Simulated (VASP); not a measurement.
# TiZn (Pm-3m) in VASP: single point with LDA

Aim: the single point of TiZn with LDA.

Program: VASP 6.6.1. These are calculated values, not measurements. Logs are shortened: lines on timing, memory, paths and dates and some standing lists are left out, and cuts for length are marked.

### Step 1. The cell of the first run

The structure is cubic, space group Pm-3m (No. 221). The conventional cell has a = 3.124 Å, b = 3.124 Å, c = 3.124 Å, α = 90.00°, β = 90.00°, γ = 90.00°. Within 3.6 Å of Ti (site symmetry m-3m) lie 8 Zn at 2.71 Å and 6 Ti at 3.12 Å. Within 3.6 Å of Zn (site symmetry m-3m) lie 8 Ti at 2.71 Å and 6 Zn at 3.12 Å.

### Step 2. Single point, LDA

File INCAR:

```
SYSTEM = TiZn
ALGO = Normal ; EDIFF = 1E-6
ENCUT = 500 ; GGA_COMPAT = .False.
ISIF = 2 ; ISMEAR = 0
LASPH = .True. ; LCHARG = .True.
LELF = .True. ; LREAL = .False.
LVHAR = .True. ; LWAVE = .False.
NBANDS = 19 ; NELM = 120
PREC = Accurate ; SIGMA = 0.15
```

File KPOINTS:

```
k-points
0
Gamma
  16 16 16
  0 0 0
```

File POSCAR:

```
TiZn
1.0
    3.1237475700      0.0000000000      0.0000000000
    0.0000000000      3.1237475700      0.0000000000
    0.0000000000      0.0000000000      3.1237475700
Ti Zn
1 1
Direct
    0.5000000000      0.5000000000      0.5000000000
    0.0000000000      0.0000000000      0.0000000000
```

Potentials or basis: VASP PAW LDA potentials, release 64 (Ti_sv, Zn).

The run is started by

```sh
$ cat potpaw_LDA.64/Ti_sv/POTCAR potpaw_LDA.64/Zn/POTCAR > POTCAR
$ mpirun -np 1 vasp_std > vasp.out
```

OUTCAR:

```text
SYSTEM = TiZn
   EDIFF = 1E-6
   ENCUT = 500
   ISIF = 2
   ISMEAR = 0
   LASPH = .True.
   LREAL = .False.
   NELM = 120
   PREC = Accurate

 ion  position               nearest neighbor table
   1  0.500  0.500  0.500-   2 2.71   2 2.71   2 2.71   2 2.71   2 2.71   2 2.71   2 2.71   2 2.71

   2  0.000  0.000  0.000-   1 2.71   1 2.71   1 2.71   1 2.71   1 2.71   1 2.71   1 2.71   1 2.71

  LATTYP: Found a simple cubic cell.
 ALAT       =     3.1237475700

  Lattice vectors:

 A1 = (   3.1237475700,   0.0000000000,   0.0000000000)
 A2 = (   0.0000000000,   3.1237475700,   0.0000000000)
 A3 = (   0.0000000000,   0.0000000000,   3.1237475700)

Analysis of symmetry for initial positions (statically):
=====================================================================
 Subroutine PRICEL returns:
 Original cell was already a primitive cell.

 Routine SETGRP: Setting up the symmetry group for a
 simple cubic supercell.

 Subroutine GETGRP returns: Found 48 space group operations
 (whereof 48 operations were pure point group operations)
 out of a pool of 48 trial point group operations.

The static configuration has the point symmetry O_h .

Analysis of symmetry for dynamics (positions and initial velocities):
=====================================================================
 Subroutine PRICEL returns:
 Original cell was already a primitive cell.

 Routine SETGRP: Setting up the symmetry group for a
 simple cubic supercell.

 Subroutine GETGRP returns: Found 48 space group operations
 (whereof 48 operations were pure point group operations)
 out of a pool of 48 trial point group operations.

The dynamic configuration has the point symmetry O_h .

 Subroutine INISYM returns: Found 48 space group operations
 (whereof 48 operations are pure point group operations),
 and found     1 'primitive' translations

----------------------------------------------------------------------------------------

                                     Primitive cell

  volume of cell :      30.4809

  direct lattice vectors                    reciprocal lattice vectors
     3.123747570  0.000000000  0.000000000     0.320128300  0.000000000  0.000000000
     0.000000000  3.123747570  0.000000000     0.000000000  0.320128300  0.000000000
     0.000000000  0.000000000  3.123747570     0.000000000  0.000000000  0.320128300

  length of vectors
     3.123747570  3.123747570  3.123747570     0.320128300  0.320128300  0.320128300

  position of ions in fractional coordinates (direct lattice)
     0.500000000  0.500000000  0.500000000
     0.000000000  0.000000000  0.000000000

  ion indices of the primitive-cell ions
   primitive index   ion index
                 1           1
                 2           2

----------------------------------------------------------------------------------------

 KPOINTS: k-points

Automatic generation of k-mesh.
 Grid dimensions read from file:
 generate k-points for:   16   16   16

 Generating k-lattice:

  Cartesian coordinates                     Fractional coordinates (reciprocal lattice)
     0.020008019  0.000000000  0.000000000     0.062500000  0.000000000  0.000000000
     0.000000000  0.020008019  0.000000000     0.000000000  0.062500000  0.000000000
     0.000000000  0.000000000  0.020008019     0.000000000  0.000000000  0.062500000

  Length of vectors
     0.020008019  0.020008019  0.020008019

  Shift w.r.t. Gamma in fractional coordinates (k-lattice)
     0.000000000  0.000000000  0.000000000

 Subroutine IBZKPT returns following result:
 ===========================================

 Found    165 irreducible k-points:

 Following reciprocal coordinates:
            Coordinates               Weight
  0.000000  0.000000  0.000000      1.000000
  0.062500  0.000000  0.000000      6.000000
  0.125000  0.000000  0.000000      6.000000
  0.187500  0.000000  0.000000      6.000000
  0.250000  0.000000  0.000000      6.000000
  0.312500  0.000000  0.000000      6.000000
[... 16 lines left out ...]
  0.437500  0.125000  0.000000     24.000000
  0.500000  0.125000  0.000000     12.000000
 [... further k-points ...]
   k-points           NKPTS =    165   k-points in BZ     NKDIM =    165   number of bands    NBANDS=     19
   number of dos      NEDOS =    301   number of ions     NIONS =      2
   total plane-waves  NPLWV =  13824
   dimension x,y,z NGX =    24 NGY =   24 NGZ =   24
   dimension x,y,z NGXF=    48 NGYF=   48 NGZF=   48
   ions per type =               1   1
   NGX,Y,Z   is equivalent  to a cutoff of  12.77, 12.77, 12.77 a.u.
   NGXF,Y,Z  is equivalent  to a cutoff of  25.55, 25.55, 25.55 a.u.
 SYSTEM =  TiZn
   PREC   = accura    normal or accurate (medium, high low for compatibility)
   ISTART =      0    job   : 0-new  1-cont  2-samecut
   ICHARG =      2    charge: 1-file 2-atom 10-const
   ISPIN  =      1    spin polarized calculation?
   LNONCOLLINEAR =      F non collinear calculations
   LSORBIT =      F    spin-orbit coupling
   LASPH  =      T    aspherical Exc in radial PAW
   ENCUT  =  500.0 eV  36.75 Ry    6.06 a.u.   5.70  5.70  5.70*2*pi/ulx,y,z
   NELM   =    120;   NELMIN=  2; NELMDL= -5     # of ELM steps
   EDIFF  = 0.1E-05   stopping-criterion for ELM
   LREAL  =      F    real-space projection
   EDIFFG = 0.1E-04   stopping-criterion for IOM
   NSW    =      0    number of steps for IOM
   IBRION =     -1    ionic relax: 0-MD 1-quasi-New 2-CG
   NFREE  =      0    steps in history (QN), initial steepest desc. (CG)
   ISIF   =      2    stress and relaxation
   ISYM   =      2    0-nonsym 1-usesym 2-fastsym
   POTIM  = 0.5000    time-step for ionic-motion
   TEBEG  =    0.0;   TEEND  =   0.0 temperature during run
   PSTRESS=    0.0 pullay stress
   NELECT =      24.0000    total number of electrons
   NUPDOWN=      -1.0000    fix difference up-down
   EMIN   =  10.00;   EMAX   =-10.00  energy-range for DOS
   EFERMI =   0.00;   METHOD = LEGACY
   ISMEAR =     0;   SIGMA  =   0.15  broadening in eV -4-tet -1-fermi 0-gaus
   EFERMI_NEDOS =   21; number of points for ismear=-14 and -15
   IALGO  =     38    algorithm
   IMIX   =      4    mixing-type and parameters
     AMIX     =   0.40;   BMIX     =  1.00
     AMIX_MAG =   1.60;   BMIX_MAG =  1.00
  volume/ion in A,a.u.               =      15.24       102.85
  Fermi-wavevector in a.u.,A,eV,Ry     =   1.511713  2.856723 31.093065  2.285276
  Thomas-Fermi vector in A             =   2.621734
   LORBIT       =      0    0 simple, 1 ext, 2 COOP (PROOUT), +10 PAW based schemes
   GGA     = CA    functional components
   LHFCALC =     F    Hartree Fock is set to
   AEXX    =    0.0000 exact exchange contribution
   IVDW    =     0    specifies the selected vdW correction
   LEPSILON=     F    determine dielectric tensor
   LRPA    =     F    only Hartree local field effects (RPA)
 non-spin polarized calculation
 Gauss-broadening in eV      SIGMA  =   0.15
  energy-cutoff  :      500.00
  volume of cell :       30.48
 maximum number of plane-waves:       804
 NGX is ok and might be reduce to    24

 number of electron      23.9999966 magnetization

 Free energy of the ion-electron system (eV)
  ---------------------------------------------------
  ext. energy  EPLUGINS =         0.00000000
  ---------------------------------------------------
  free energy    TOTEN  =       -10.84725257 eV

  energy without entropy =      -10.84006443  energy(sigma->0) =      -10.84365850

 E-fermi :   6.0282     XC(G=0): -12.1914

 val. band max:        5.9845017765   @ k =   0.5000   0.2500   0.0625
 cond. band min:       6.0509879271   @ k =   0.5000   0.4375   0.0000
 fundamental gap:      0.0664861506
 Fermi energy:         6.0281599479

 k-point     1 :       0.0000    0.0000    0.0000
  band No.  band energies     occupation
      1     -50.2405      2.00000
      2     -26.7853      2.00000
      3     -26.7853      2.00000
      4     -26.7853      2.00000
      5      -2.4655      2.00000
      6      -1.4659      2.00000
[... 11 lines left out ...]
     18      12.3891      0.00000
     19      18.7147      0.00000

 k-point     2 :       0.0625    0.0000    0.0000
  band No.  band energies     occupation
      1     -50.2398      2.00000
      2     -26.7931      2.00000
      3     -26.7847      2.00000
      4     -26.7847      2.00000
      5      -2.3986      2.00000
      6      -1.4600      2.00000
[... 11 lines left out ...]
     18      12.5501      0.00000
     19      18.6662      0.00000

 k-point     3 :       0.1250    0.0000    0.0000
  band No.  band energies     occupation
      1     -50.2377      2.00000
      2     -26.8152      2.00000
      3     -26.7829      2.00000
      4     -26.7829      2.00000
      5      -2.2016      2.00000
      6      -1.4431      2.00000
[... 11 lines left out ...]
     18      12.9927      0.00000
     19      18.5245      0.00000

 k-point     4 :       0.1875    0.0000    0.0000
  band No.  band energies     occupation
      1     -50.2347      2.00000
      2     -26.8482      2.00000
      3     -26.7802      2.00000
      4     -26.7802      2.00000
      5      -1.8931      2.00000
      6      -1.4177      2.00000
[... 11 lines left out ...]
     18      13.6389      0.00000
     19      18.3034      0.00000

 k-point     5 :       0.2500    0.0000    0.0000
  band No.  band energies     occupation
      1     -50.2310      2.00000
      2     -26.8869      2.00000
      3     -26.7770      2.00000
      4     -26.7770      2.00000
      5      -1.5611      2.00000
      6      -1.3876      2.00000
[... 11 lines left out ...]
     18      14.4256      0.00000
     19      18.0316      0.00000
[... 334 lines left out ...]
      2     -26.9217      2.00000
      3     -26.8024      2.00000
      4     -26.7713      2.00000
      5      -1.3652      2.00000
      6      -1.2839      2.00000
[... 11 lines left out ...]
     18      15.5906      0.00000
     19      18.0779      0.00000

 k-point    22 :       0.3750    0.1250    0.0000
  band No.  band energies     occupation
      1     -50.2215      2.00000
      2     -26.9538      2.00000
      3     -26.7994      2.00000
      4     -26.7685      2.00000
      5      -1.3294      2.00000
      6      -1.2370      2.00000
[... 11 lines left out ...]
     18      16.4569      0.00000
     19      17.8039      0.00000

 k-point    23 :       0.4375    0.1250    0.0000
  band No.  band energies     occupation
      1     -50.2195      2.00000
      2     -26.9752      2.00000
      3     -26.7974      2.00000
      4     -26.7667      2.00000
      5      -1.3104      2.00000
      6      -1.2022      2.00000
[... 11 lines left out ...]
     18      17.3023      0.00000
     19      17.4918      0.00000

 k-point    24 :       0.5000    0.1250    0.0000
  band No.  band energies     occupation
      1     -50.2187      2.00000
      2     -26.9826      2.00000
      3     -26.7967      2.00000
      4     -26.7660      2.00000
      5      -1.3042      2.00000
      6      -1.1818      2.00000
[... 11 lines left out ...]
     18      17.2933      0.00000
     19      17.7701      0.00000

 [... further k-points ...]

------------------------ aborting loop because EDIFF is reached ----------------------------------------

  FORCE on cell =-STRESS in cart. coord.  units (eV):
  Direction    XX          YY          ZZ          XY          YZ          ZX
  --------------------------------------------------------------------------------------
  -------------------------------------------------------------------------------------
  Total       -1.2818483     -1.2818483     -1.2818483      0.0000000      0.0000000      0.0000000
  in kB      -67.3782047    -67.3782047    -67.3782047      0.0000000      0.0000000      0.0000000
  external PRESSURE =     -67.3782047 kB  Pullay stress =       0.0000000 kB

 VOLUME and BASIS-vectors are now :
 -----------------------------------------------------------------------------
  energy-cutoff  :      500.00
  volume of cell :       30.48
      direct lattice vectors                 reciprocal lattice vectors
     3.123747570  0.000000000  0.000000000     0.320128300  0.000000000  0.000000000
     0.000000000  3.123747570  0.000000000     0.000000000  0.320128300  0.000000000
     0.000000000  0.000000000  3.123747570     0.000000000  0.000000000  0.320128300

 POSITION                                       TOTAL-FORCE (eV/Angst)
 -----------------------------------------------------------------------------------
      1.56187      1.56187      1.56187         0.000000      0.000000      0.000000
      0.00000      0.00000      0.00000         0.000000      0.000000      0.000000
 -----------------------------------------------------------------------------------
    total drift:                                0.000000      0.000000     -0.000000

  FREE ENERGIE OF THE ION-ELECTRON SYSTEM (eV)
  ---------------------------------------------------
  free  energy   TOTEN  =       -10.8472525680 eV

  energy  without entropy=      -10.8400644255  energy(sigma->0) =      -10.84365850
```

Run time: 37 s. Hardware: 1 thread of Intel Xeon Platinum 8259CL at 2.50GHz (Skylake/Cascade Lake), shared host; peak memory 0.2 GiB.

What came out:

| Quantity | Value |
| --- | --- |
| Free energy | -10.8473 eV |
| Pressure | -6.7 GPa |
| Band gap on the k mesh | zero (bands 12 and 13 overlap by 0.28 eV) |

Levels at points of the mesh, in eV from the Fermi level:
| k point | band 10 | band 11 | band 12 | band 13 | band 14 | band 15 |
| --- | --- | --- | --- | --- | --- | --- |
| (0.00, 0.00, 0.00) | -7.03 | -0.56 | -0.56 | 2.14 | 2.14 | 2.14 |
| (0.50, 0.00, 0.00) | -4.55 | -4.19 | -0.42 | 0.52 | 0.52 | 2.12 |
| (0.50, 0.50, 0.00) | -3.80 | -0.66 | -0.66 | -0.22 | 1.42 | 1.42 |
| (0.50, 0.50, 0.50) | -2.31 | -2.31 | -2.31 | 1.94 | 2.93 | 2.93 |

Caveat: the cell stands under tension.

The gap in the log of VASP goes by the Fermi energy; the results here count the filled bands.